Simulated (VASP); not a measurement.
Runs of VASP 6.6.1 on CaF2. Symmetry: Fm-3m, No. 225, cubic system. The conventional cell has a = 5.462 Å, b = 5.462 Å, c = 5.462 Å, α = 90.00°, β = 90.00°, γ = 90.00°. Within 3.1 Å of Ca (site symmetry m-3m) lie 8 F at 2.37 Å. Within 3.1 Å of F (site symmetry -43m) lie 4 Ca at 2.37 Å and 6 F at 2.73 Å. 

| level | k mesh | cutoff (eV) | smearing | tolerance level | purpose | K density | dipole correction | gap on the mesh (eV) | pressure (GPa) |
| --- | --- | --- | --- | --- | --- | --- | --- | --- | --- |
| AM05 | 12 × 12 × 12 | 460 | tetrahedron 0.03 eV | standard | density of states | 7 × 7 × 7 | - | 7.33 | - |
| PBE | 8 × 8 × 8 | 600 | fermi-dirac 0.02 eV | - | - | - | no | 7.28 | 2.4 |
| PBE | 6 × 6 × 6 | 600 | gaussian 0.01 eV | - | - | - | no | 7.28 | 2.4 |
| AM05 | 20 × 20 × 20 | 640 | tetrahedron 0.03 eV | standard | density of states | 7 × 7 × 7 | - | 7.33 | - |
| r2SCAN | 8 × 8 × 8 | 660 | gaussian 0.01 eV | - | - | - | no | 7.95 | (a) |

Alike in all rows: task single point; potentials or basis VASP PAW PBE potentials, release 64 (Ca_sv, F); no spin polarisation; cell as given.

Problem. Fill in the values left out.

Solution. (a) -0.7.

Caveats: the PAW data sets were made with another functional, which shifts forces and pressure a little (at least some runs); the cutoff is under 1.25 times the usual one of these potentials, so pressure, stress and relaxed cells hold a basis-set (Pulay) error (at least some runs).

A k mesh can miss the band edges.

Cost: 5 timed runs behind this (inputs of 3 atoms) took 8.1 s to 3.2 min of wall time each (median 42 s), on one MPI rank of Intel Xeon 6975P-C (Granite Rapids) or Intel Xeon Platinum 8259CL (Skylake/Cascade Lake). Among them: PBE single point (2 runs), 8.1 to 10 s each; r2SCAN single point, 42 s. Launch command: `mpirun -np 1 vasp_std > vasp.out`. Each time covers all that its run computed. The hosts were shared, so the times are rough.
